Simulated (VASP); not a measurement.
# Dy (Im-3m) in VASP: further runs

The runs below take Dy through single point, with LDA.

All numbers are computed with VASP 6.6.1; they aren't measurements. Logs are shortened: lines on timing, memory, paths and dates and some standing lists are left out, and cuts for length are marked.

## (1) The cell of the first run

It takes space group Im-3m (No. 229, cubic). Conventional cell: a = 4.001 Å, b = 4.001 Å, c = 4.001 Å, α = 90.00°, β = 90.00°, γ = 90.00°. Dy (site symmetry m-3m) has 14 Dy at 3.46 to 4.00 Å within 4.6 Å.

This isn't the form of Dy at room conditions, which is hcp.

## (2) Single point, LDA, collinear spin, ferromagnetic start

Input file INCAR:

```
SYSTEM = Dy
ALGO = Normal ; EDIFF = 1E-6
ENCUT = 600 ; GGA = CA
GGA_COMPAT = .False. ; ISIF = 2
ISMEAR = -1 ; ISPIN = 2
LASPH = .True. ; LCHARG = .False.
LMAXMIX = 6 ; LORBIT = 11
LREAL = .False. ; LWAVE = .False.
MAGMOM = 5 ; NBANDS = 20
NELM = 200 ; PREC = Accurate
SIGMA = 0.05
```

Input file KPOINTS:

```
k-points
0
Gamma
  7 7 7
  0 0 0
```

Input file POSCAR:

```
Dy
1.0
    3.4647640271     -0.0000000192     -0.0000000332
   -1.1549213243      3.2666108581     -0.0000000332
   -1.1549213243     -1.6333053811      2.8289680151
Dy
1
Direct
    0.0000000000      0.0000000000      0.0000000000
```

Potentials or basis: VASP PAW PBE potentials, release 64 (Dy).

Launch:

```console
cat potpaw_PBE.64/Dy/POTCAR > POTCAR
mpirun -np 1 vasp_std > vasp.out
```

OUTCAR:

```text
SYSTEM = Dy
   EDIFF = 1E-6
   ENCUT = 600
   GGA = CA
   ISIF = 2
   ISMEAR = -1
   ISPIN = 2
   LASPH = .True.
   LORBIT = 11
   LREAL = .False.
   NELM = 200
   PREC = Accurate

 ion  position               nearest neighbor table
   1  0.000  0.000  0.000-

  LATTYP: Found a body centered cubic cell.
 ALAT       =     4.0007648875

  Lattice vectors:

 A1 = (   3.4647640271,  -0.0000000192,  -0.0000000332)
 A2 = (  -1.1549213243,   3.2666108581,  -0.0000000332)
 A3 = (  -1.1549213243,  -1.6333053811,   2.8289680151)

Analysis of symmetry for initial positions (statically):
=====================================================================
 Subroutine PRICEL returns:
 Original cell was already a primitive cell.

 Routine SETGRP: Setting up the symmetry group for a
 body centered cubic supercell.

 Subroutine GETGRP returns: Found 48 space group operations
 (whereof 48 operations were pure point group operations)
 out of a pool of 48 trial point group operations.

The static configuration has the point symmetry O_h .

Analysis of symmetry for dynamics (positions and initial velocities):
=====================================================================
 Subroutine PRICEL returns:
 Original cell was already a primitive cell.

 Routine SETGRP: Setting up the symmetry group for a
 body centered cubic supercell.

 Subroutine GETGRP returns: Found 48 space group operations
 (whereof 48 operations were pure point group operations)
 out of a pool of 48 trial point group operations.

The dynamic configuration has the point symmetry O_h .

Analysis of structural, dynamic, and magnetic symmetry:
=====================================================================
 Subroutine PRICEL returns:
 Original cell was already a primitive cell.

 Routine SETGRP: Setting up the symmetry group for a
 body centered cubic supercell.

 Subroutine GETGRP returns: Found 48 space group operations
 (whereof 48 operations were pure point group operations)
 out of a pool of 48 trial point group operations.

The overall configuration has the point symmetry O_h .

 Subroutine INISYM returns: Found 48 space group operations
 (whereof 48 operations are pure point group operations),
 and found     1 'primitive' translations

----------------------------------------------------------------------------------------

                                     Primitive cell

  volume of cell :      32.0184

  direct lattice vectors                    reciprocal lattice vectors
     3.464764027 -0.000000019 -0.000000033     0.288619946  0.102042561  0.176742894
[... 94 lines left out ...]
   ISMEAR =    -1;   SIGMA  =   0.05  broadening in eV -4-tet -1-fermi 0-gaus
   EFERMI_NEDOS =   21; number of points for ismear=-14 and -15
   IALGO  =     38    algorithm
   IMIX   =      4    mixing-type and parameters
     AMIX     =   0.40;   BMIX     =  1.00
     AMIX_MAG =   1.60;   BMIX_MAG =  1.00
  volume/ion in A,a.u.               =      32.02       216.07
  Fermi-wavevector in a.u.,A,eV,Ry     =   1.399432  2.644543 26.645784  1.958410
  Thomas-Fermi vector in A             =   2.522492
   LORBIT       =     11    0 simple, 1 ext, 2 COOP (PROOUT), +10 PAW based schemes
   GGA     = CA    functional components
   LHFCALC =     F    Hartree Fock is set to
   AEXX    =    0.0000 exact exchange contribution
   IVDW    =     0    specifies the selected vdW correction
   LEPSILON=     F    determine dielectric tensor
   LRPA    =     F    only Hartree local field effects (RPA)
 spin polarized calculation
  energy-cutoff  :      600.00
  volume of cell :       32.02
 maximum number of plane-waves:      1085
   NGX = 13   NGY = 13   NGZ = 13

 number of electron      20.0000005 magnetization       4.5279116

 Free energy of the ion-electron system (eV)
  ---------------------------------------------------
  ext. energy  EPLUGINS =         0.00000000
  ---------------------------------------------------
  free energy    TOTEN  =        -7.86796615 eV

  energy without entropy =       -7.79740167  energy(sigma->0) =       -7.83268391

 E-fermi :   2.5208     XC(G=0): -10.3813

 val. band max:        2.5196447951   @ k =  -0.4286   0.4286   0.2857
 cond. band min:       2.5268870828   @ k =  -0.4286  -0.4286   0.1429
 fundamental gap:      0.0072422877
 Fermi energy:         2.5208059827

 spin component 1

 k-point     1 :       0.0000    0.0000    0.0000
  band No.  band energies     occupation
      1     -44.2665      1.00000
      2     -19.9464      1.00000
      3     -19.9464      1.00000
      4     -19.9464      1.00000
      5      -2.5426      1.00000
      6      -0.7779      1.00000
[... 436 lines left out ...]
      6      -0.8681      1.00000
[... 12 lines left out ...]
     19      10.7849      0.00000
     20      13.9683      0.00000
 Fermi energy:         2.5208059827

 spin component 2

 k-point     1 :       0.0000    0.0000    0.0000
  band No.  band energies     occupation
      1     -42.4401      1.00000
      2     -18.5904      1.00000
      3     -18.5904      1.00000
      4     -18.5904      1.00000
      5      -2.3839      1.00000
      6       2.2874      0.99070
[... 449 lines left out ...]
     19      11.3113      0.00000
     20      14.4849      0.00000

------------------------ aborting loop because EDIFF is reached ----------------------------------------

  FORCE on cell =-STRESS in cart. coord.  units (eV):
  Direction    XX          YY          ZZ          XY          YZ          ZX
  --------------------------------------------------------------------------------------
  -------------------------------------------------------------------------------------
  Total       -0.6131554     -0.6131554     -0.6131554      0.0000000     -0.0000000      0.0000000
  in kB      -30.6818862    -30.6818862    -30.6818862      0.0000000     -0.0000000      0.0000000
  external PRESSURE =     -30.6818862 kB  Pullay stress =       0.0000000 kB

 VOLUME and BASIS-vectors are now :
 -----------------------------------------------------------------------------
  energy-cutoff  :      600.00
  volume of cell :       32.02
      direct lattice vectors                 reciprocal lattice vectors
     3.464764027 -0.000000019 -0.000000033     0.288619946  0.102042561  0.176742894
    -1.154921324  3.266610858 -0.000000033     0.000000003  0.306127682  0.176742894
    -1.154921324 -1.633305381  2.828968015     0.000000003  0.000000005  0.353485796

 POSITION                                       TOTAL-FORCE (eV/Angst)
 -----------------------------------------------------------------------------------
      0.00000      0.00000      0.00000         0.000000      0.000000      0.000000
 -----------------------------------------------------------------------------------
    total drift:                               -0.000000      0.000000     -0.000000

  FREE ENERGIE OF THE ION-ELECTRON SYSTEM (eV)
  ---------------------------------------------------
  free  energy   TOTEN  =        -7.8679661543 eV

  energy  without entropy=       -7.7974016679  energy(sigma->0) =       -7.83268391

 total charge

# of ion       s       p       d       f       tot
--------------------------------------------------
    1        2.166   5.768   0.494   9.319  17.748

 magnetization (x)

# of ion       s       p       d       f       tot
--------------------------------------------------
    1        0.007  -0.053   0.016   4.517   4.487
```

OSZICAR:

```text
N       E                     dE             d eps       ncg     rms          rms(c)
DAV:   1     0.111001909442E+03    0.11100E+03   -0.75381E+03  2084   0.600E+03
DAV:   2     0.848977736606E+01   -0.10251E+03   -0.93086E+02  2032   0.409E+02
[... 17 lines left out ...]
DAV:  20    -0.786881000782E+01    0.54786E-02   -0.21083E-03  2556   0.134E+00    0.155E+00
DAV:  21    -0.786813750518E+01    0.67250E-03   -0.45663E-04  2996   0.406E-01    0.128E+00
DAV:  22    -0.786799714181E+01    0.14036E-03   -0.11645E-04  2628   0.256E-01    0.147E-01
DAV:  23    -0.786797669346E+01    0.20448E-04   -0.29415E-05  2896   0.721E-02    0.115E-01
DAV:  24    -0.786796681960E+01    0.98739E-05   -0.69937E-06  2172   0.732E-02    0.102E-01
DAV:  25    -0.786796615429E+01    0.66532E-06   -0.81923E-06  2484   0.769E-02
   1 F= -.78679662E+01 E0= -.78326839E+01  d E =-.705645E-01  mag=     4.5279
```

stdout:

```text
POSCAR found type information on POSCAR Dy
 POSCAR found :  1 types and       1 ions
 scaLAPACK will be used
 -----------------------------------------------------------------------------
|                                                                             |
|                                                                             |
|     You enforced a specific xc type in the INCAR file but a different       |
|     I HOPE YOU KNOW WHAT YOU ARE DOING!                                     |
|                                                                             |
 -----------------------------------------------------------------------------

 LDA part: xc-table for (Slater(with rela. corr.)+CA(PZ))
 , standard interpolation
 POSCAR, INCAR and KPOINTS ok, starting setup
 FFT: planning ... GRIDC
 FFT: planning ... GRID_SOFT
 FFT: planning ... GRID
 WAVECAR not read
 entering main loop
```

Wall time 1.9 min (1 thread of Intel Xeon 8481C, shared host); peak memory 0.17 GiB.

Results:

| Quantity | Value |
| --- | --- |
| Free energy | -7.8680 eV |
| Pressure | -3.1 GPa |
| Net moment | 4.53 μB per cell |
| Site moments | Dy +4.49 μB |
| Valence electrons inside the program's atomic spheres | Dy 17.75 |

Caveat: the magnetic or orbital state may not be the lowest; the cell stands under tension; the PAW data sets were made with another functional, which shifts forces and pressure a little; spin-orbit coupling is left out, which moves the levels of the heavy elements; semilocal functionals describe open f shells poorly, which spoils levels, moments and volumes.

## (3) Single point, LDA, collinear spin, ferromagnetic start

Input file INCAR:

```
PREC     = Accurate       # precision mode
ENCUT    = 600            # plane-wave cutoff, eV
EDIFF    = 1E-6           # SCF threshold, eV
ISMEAR   = -1             # smearing method
SIGMA    = 0.05           # smearing width, eV
LREAL    = False          # projectors in reciprocal space
LASPH    = True           # aspherical terms in the spheres
NELM     = 200            # most SCF steps
ALGO     = Normal         # electronic algorithm
ISIF     = 2              # what is computed and relaxed
LWAVE    = False          # write WAVECAR
LCHARG   = False          # write CHGCAR
ISPIN    = 2              # spin polarisation
MAGMOM   = 5              # initial moments
LORBIT   = 11             # projections on sites
LMAXMIX  = 6              # l up to which the mixer works
GGA      = CA             # functional
NBANDS   = 20             # bands
GGA_COMPAT= False
```

Input file KPOINTS:

```
Automatic mesh
0
Gamma
  7 7 7
```

POSCAR is that of step 2.

Potentials or basis: VASP PAW PBE potentials, release 64 (Dy).

Launch:

```console
cat potpaw_PBE.64/Dy/POTCAR > POTCAR
mpirun -np 1 vasp_std > vasp.out
```

Run time: 2.1 min. Hardware: 1 thread of Intel Xeon 8481C, shared host; peak memory 0.17 GiB.

It converged, with:

- Free energy: -7.8680 eV
- Pressure: -3.1 GPa
- Net moment: 4.53 μB per cell
- Site moments: Dy +4.49 μB
- Valence electrons inside the program's atomic spheres: Dy 17.75

Levels at points of the mesh, in eV from the Fermi level:
Spin up:
```csv
k point,band 10,band 11,band 12,band 13,band 14,band 15
"(0.00, 0.00, 0.00)",-2.95,-2.95,-2.95,1.94,1.94,1.94
```
Spin down:
```
           k point  band 4  band 5  band 6  band 7  band 8  band 9  band 10  band 11  band 12  band 13
(0.00, 0.00, 0.00)  -21.11   -4.90   -0.23   -0.23   -0.23    0.28     0.28     0.28     0.52     2.35
```

Caveat: the magnetic or orbital state may not be the lowest; the cell stands under tension; the PAW data sets were made with another functional, which shifts forces and pressure a little; spin-orbit coupling is left out, which moves the levels of the heavy elements; semilocal functionals describe open f shells poorly, which spoils levels, moments and volumes. The state reached can hang on the start; a lower one may exist.
